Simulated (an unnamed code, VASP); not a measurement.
Two plane-wave programs on Ta2TiSi3

```
CELL_PARAMETERS angstrom
4.02052 0.00000 0.00000
0.00000 4.02052 0.00000
0.00000 0.00000 5.61781
ATOMIC_POSITIONS crystal
Ti 0.50000 0.50000 0.50000
Ta 0.00000 0.50000 0.50000
Ta 0.50000 0.00000 0.50000
Si 0.50000 0.50000 0.17848
Si 0.50000 0.50000 0.82152
Si 0.00000 0.00000 0.00000
```

Alike in both runs: task relaxation of cell and atoms; functional PBE; k mesh 4 × 4 × 4; occupations gaussian, width 0.1 eV; no spin polarisation.

```csv
,VASP,unnamed code
version,VASP 6.6.1,unnamed code
potentials or method,"VASP PAW PBE potentials, release 64 (Ti_sv, Ta_pv, Si), cutoff 600 eV","scalar-relativistic, plane waves, PAW"
valence electrons in the cell,46,50
```

VASP gave:

* gap on the k mesh at the Fermi level, each at its own relaxed structure (eV): none
* relaxed volume (Å³/atom): 23.85
* relaxed cell length with the largest relative difference (Å): 4.593

Task: Which values does the unnamed code return?

Result: gap on the k mesh at the Fermi level, each at its own relaxed structure (eV): none; relaxed volume (Å³/atom): 23.83; relaxed cell length with the largest relative difference (Å): 4.590.

A gap of «none» marks a metal or a gap that the smearing closes. VASP's potentials hold 46 valence electrons a cell and the unnamed code's 50, so a difference there can come from the potentials and not from the codes.

The k mesh is coarse, so the values compare programs but aren't converged. Spin-orbit coupling is off throughout. Noted on VASP's run: the volume moved by over 15 %.

Time and hardware:

- unnamed code: 39 s of wall time on 1 thread of an Arm Neoverse V1, started by `dft run input.yaml --threads 1 --pin off --max-ram 2560MiB --backend cpu --events-out ev --progress --plain --runs-dir out`.

Each run was timed once on a host shared with other jobs, which can slow it. The unnamed code's time covers its whole relaxation, of 9 steps. The unnamed code was a development build. These times show the scale of the cost.
